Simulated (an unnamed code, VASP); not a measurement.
Two plane-wave programs on PtSe

POSCAR

```
PtSe
1.0
    0.0000000000      3.0374472300      3.0374472300
    3.0374472300      0.0000000000      3.0374472300
    3.0374472300      3.0374472300      0.0000000000
Pt Se
1 1
Direct
    0.0000000000      0.0000000000      0.0000000000
    0.2500000000      0.2500000000      0.2500000000
```

File INCAR.step1:

```
PREC = Accurate ; ENCUT = 520
EDIFF = 1E-5 ; ISMEAR = -1
SIGMA = 0.05 ; LREAL = F
LASPH = T ; NELM = 100
ALGO = Normal ; ISIF = 2
LWAVE = T ; LCHARG = F
GGA = PE ; NBANDS = 15
```

Contents of INCAR.step2:

```
PREC = Accurate ; ENCUT = 520
EDIFF = 1E-7 ; ISMEAR = -1
SIGMA = 0.05 ; LREAL = F
LASPH = T ; NELM = 100
ALGO = Normal ; ISIF = 2
LWAVE = F ; LCHARG = F
GGA = PE ; LHFCALC = T
AEXX = 0.25 ; PRECFOCK = Normal
ISTART = 1 ; NBANDS = 15
```

The input KPOINTS:

```
regular mesh
0
Gamma
  4 4 4
```

The input input:

```
crystal:
  lattice:
    - [0.0, 3.03744723, 3.03744723]
    - [3.03744723, 0.0, 3.03744723]
    - [3.03744723, 3.03744723, 0.0]
  atoms:
    - { symbol: Pt, position: [0.0, 0.0, 0.0] }
    - { symbol: Se, position: [0.25, 0.25, 0.25] }
hamiltonian:
  xc: pbe0
  pseudopotentials: { kind: paw }
kpoints:
  mp_grid: { grid: [4, 4, 4] }
scf:
  occupations: { method: fermi_dirac, width: 0.05 }
output:
  forces: true
  stress: true
  eigenvalues: true
```

Alike in both runs: task single point; functional PBE0; k mesh 4 × 4 × 4; occupations fermi-dirac, width 0.05 eV; no spin polarisation.

|  | VASP | unnamed code |
| --- | --- | --- |
| version | VASP 6.6.1 | unnamed code |
| potentials or method | VASP PAW PBE potentials, release 64 (Pt, Se) | unnamed-code PAW |
| plane-wave cutoff (eV) | 520 | 420 |
| valence electrons in the cell | 16 | 34 |

The unnamed code gave:

- gap on the k mesh at the Fermi level (eV): none
- pressure (GPa): -13.7

Question: Estimate VASP's values.

Answer: gap on the k mesh at the Fermi level (eV): none; pressure (GPa): -13.9.

A gap of «none» marks a metal or a gap that the smearing closes. With one functional, cell and mesh, what is left measures potentials, basis and numerics. VASP's potentials hold 16 valence electrons a cell and the unnamed code's 34, so a difference there can come from the potentials and not from the codes.

The k mesh is coarse, so the values compare programs but aren't converged. Neither program's run includes spin-orbit coupling.

Run times:

- unnamed code: 8.4 s of wall time on 1 NVIDIA H100 GPU, with 2 threads of an AMD EPYC 7R13 (Zen 3).

Each time is that of a single run on a shared host, so it is rough. A run may also have computed things that aren't shown. The unnamed code was a development build. These times show the scale of the cost.
